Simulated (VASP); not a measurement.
# Na (Fm-3m) in VASP: notebook, part 2 of 2

VASP 6.6.1. The steps go on from the part before.

**4. Relaxation of cell and atoms, r2SCAN**

POSCAR

```
Na
1.0
    0.0000000000      2.6131312124      2.6131312124
    2.6131312124      0.0000000000      2.6131312124
    2.6131312124      2.6131312124      0.0000000000
Na
1
Direct
    0.0000000000      0.0000000000      0.0000000000
```

INCAR.step1

```
SYSTEM = Na
  PREC = Accurate
  ENCUT = 600
  ISMEAR = 0
  SIGMA = 0.1
  LREAL = .FALSE.
  LASPH = .TRUE.
  NELM = 60
  GGA = PE
  ALGO = Normal
  EDIFF = 1E-4
  LWAVE = .TRUE.
  LCHARG = .FALSE.
```

INCAR.step2

```
SYSTEM = Na
  PREC = Accurate
  ENCUT = 600
  EDIFF = 1E-6
  ISMEAR = 0
  SIGMA = 0.1
  LREAL = .FALSE.
  LASPH = .TRUE.
  NELM = 60
  ALGO = Normal
  ISIF = 3
  LWAVE = .FALSE.
  LCHARG = .FALSE.
  METAGGA = R2SCAN
  LMIXTAU = .TRUE.
  IBRION = 2
  NSW = 80
  EDIFFG = -0.01
  ISTART = 1
```

KPOINTS

```
Automatic mesh
0
G
  14 14 14
  0 0 0
```

Potentials or basis: VASP PAW PBE potentials, release 64 (Na_pv).

Run with:

```bash
cat potpaw_PBE.64/Na_pv/POTCAR > POTCAR
cp INCAR.step1 INCAR
mpirun -np 1 vasp_std > vasp.out
cp INCAR.step2 INCAR
mpirun -np 1 vasp_std > vasp.out
```

OUTCAR:

```text
SYSTEM = Na
   PREC = Accurate
   ENCUT = 600
   EDIFF = 1E-6
   ISMEAR = 0
   LREAL = .FALSE.
   LASPH = .TRUE.
   NELM = 60
   ISIF = 3
   METAGGA = R2SCAN
   IBRION = 2
   NSW = 80
   EDIFFG = -0.01
   ISTART = 1

 ion  position               nearest neighbor table
   1  0.000  0.000  0.000-

  LATTYP: Found a face centered cubic cell.
 ALAT       =     5.2262624248

  Lattice vectors:

 A1 = (   0.0000000000,   2.6131312124,   2.6131312124)
 A2 = (   2.6131312124,   0.0000000000,   2.6131312124)
 A3 = (   2.6131312124,   2.6131312124,   0.0000000000)

Analysis of symmetry for initial positions (statically):
=====================================================================
[... 252 lines left out ...]
 E-fermi :   0.3227     XC(G=0):  -6.9032

 val. band max:        0.2429417173   @ k =   0.5000   0.3571   0.1429
 cond. band min:       0.3538365832   @ k =   0.5000   0.2857   0.0714
 fundamental gap:      0.1108948659
 Fermi energy:         0.3226669164

 k-point     1 :       0.0000    0.0000    0.0000
  band No.  band energies     occupation
      1     -25.6794      2.00000
      2     -25.6791      2.00000
      3     -25.6791      2.00000
      4      -3.1448      2.00000
      5      12.0675      0.00000
      6      12.0676      0.00000
      7      12.0676      0.00000
[... 221 lines left out ...]
 k-point    24 :       0.2857    0.1429    0.0000
  band No.  band energies     occupation
      1     -25.6965      2.00000
      2     -25.6840      2.00000
      3     -25.6835      2.00000
      4      -1.8334      2.00000
      5       6.7620      0.00000
      6       9.8087      0.00000
      7       9.8404      0.00000

 [... further k-points ...]

------------------------ aborting loop because EDIFF is reached ----------------------------------------

  FORCE on cell =-STRESS in cart. coord.  units (eV):
  Direction    XX          YY          ZZ          XY          YZ          ZX
  --------------------------------------------------------------------------------------
  -------------------------------------------------------------------------------------
  Total       -0.0050745     -0.0050745     -0.0050745      0.0000000      0.0000000     -0.0000000
  in kB       -0.2182137     -0.2182137     -0.2182137      0.0000000      0.0000000     -0.0000000
  external PRESSURE =      -0.2182137 kB  Pullay stress =       0.0000000 kB
[... 16 lines left out ...]
  FREE ENERGIE OF THE ION-ELECTRON SYSTEM (eV)
  ---------------------------------------------------
  free  energy   TOTEN  =        -3.5567435568 eV

  energy  without entropy=       -3.5545531505  energy(sigma->0) =       -3.55564835

 reached required accuracy - stopping structural energy minimisation
```

OUTCAR.step1:

```text
SYSTEM = Na
   PREC = Accurate
   ENCUT = 600
   ISMEAR = 0
   LREAL = .FALSE.
   LASPH = .TRUE.
   NELM = 60
[... 457 lines left out ...]
 -----------------------------------------------------------------------------------
      0.00000      0.00000      0.00000        -0.000000     -0.000000     -0.000000
 -----------------------------------------------------------------------------------
    total drift:                               -0.000000     -0.000000      0.000000

  FREE ENERGIE OF THE ION-ELECTRON SYSTEM (eV)
  ---------------------------------------------------
  free  energy   TOTEN  =        -1.3128776899 eV

  energy  without entropy=       -1.3106055244  energy(sigma->0) =       -1.31174161
```

It took 8.6 min on 1 thread of Intel Xeon 8259CL, shared host; peak memory 0.18 GiB.

What came out:

```yaml
Free_energy: -3.5567 eV
Relaxed_volume: 37.26 Å³/atom
Relaxed_cell: a = 3.749 Å, b = 3.749 Å, c = 3.749 Å, α = 60.00°, β = 60.00°, γ = 60.00°
Space_group_after_relaxing_to_0.1_Å: Fm-3m (No. 225)
Energy_gained_by_relaxing: 1.8 meV/atom
Ionic_steps: 3
Pressure_after_relaxing: 0.0 GPa
Band_gap_on_the_k_mesh: zero (an odd number of electrons rules out a gap without spin polarisation)
```

Step by step:
| step | energy change (eV) | largest force (eV/Å) | pressure (GPa) | volume (Å³) |
| --- | --- | --- | --- | --- |
| 1 | 0.0000 | 0.0000 | 0.49 | 35.69 |
| 2 | -0.0013 | 0.0000 | 0.31 | 36.25 |
| 3 | -0.0018 | 0.0000 | -0.02 | 37.26 |

Final structure:
```
Na
1.0
     0.00000    2.65093    2.65093
     2.65093    0.00000    2.65093
     2.65093    2.65093    0.00000
Na
1
Direct
  0.00000 0.00000 0.00000
```

Levels at points of the mesh, in eV from the Fermi level:
| k point | band 2 | band 3 | band 4 | band 5 | band 6 | band 7 |
| --- | --- | --- | --- | --- | --- | --- |
| (0.00, 0.00, 0.00) | -26.00 | -26.00 | -3.47 | 11.74 | 11.74 | 11.74 |
| (0.50, 0.00, 0.00) | -26.01 | -26.01 | 0.51 | 1.18 | 10.74 | 10.74 |
| (0.50, 0.50, 0.00) | -26.01 | -26.01 | 1.85 | 2.53 | 6.57 | 7.76 |

Caveat: the PAW data sets were made with another functional, which shifts forces and pressure a little. Zero-point motion and thermal expansion aren't in these numbers.

**5. Overview**

| task | cell | k mesh | cutoff (eV) | gap on the mesh (eV) | pressure (GPa) |
| --- | --- | --- | --- | --- | --- |
| single point | a = 3.696 Å, angles 60.0°, 1 atom | 6 × 6 × 6 | 520 | none | 0.5 |
| single point | a = 3.760 Å, angles 60.0°, 1 atom | 14 × 14 × 14 | 520 | none | 0.0 |
| relaxation of cell and atoms | relaxed from a = 3.696 Å, angles 60.0°, 1 atom | 14 × 14 × 14 | 600 | none | 0.0 |

Alike in all rows: level r2SCAN; potentials or basis VASP PAW PBE potentials, release 64 (Na_pv); no spin polarisation; smearing gaussian 0.1 eV.

Caveats: the PAW data sets were made with another functional, which shifts forces and pressure a little.

Total energies depend on the potentials used, so only differences within one code and one set of settings carry meaning.

The gap in the log of VASP goes by the Fermi energy; the results here count the filled bands.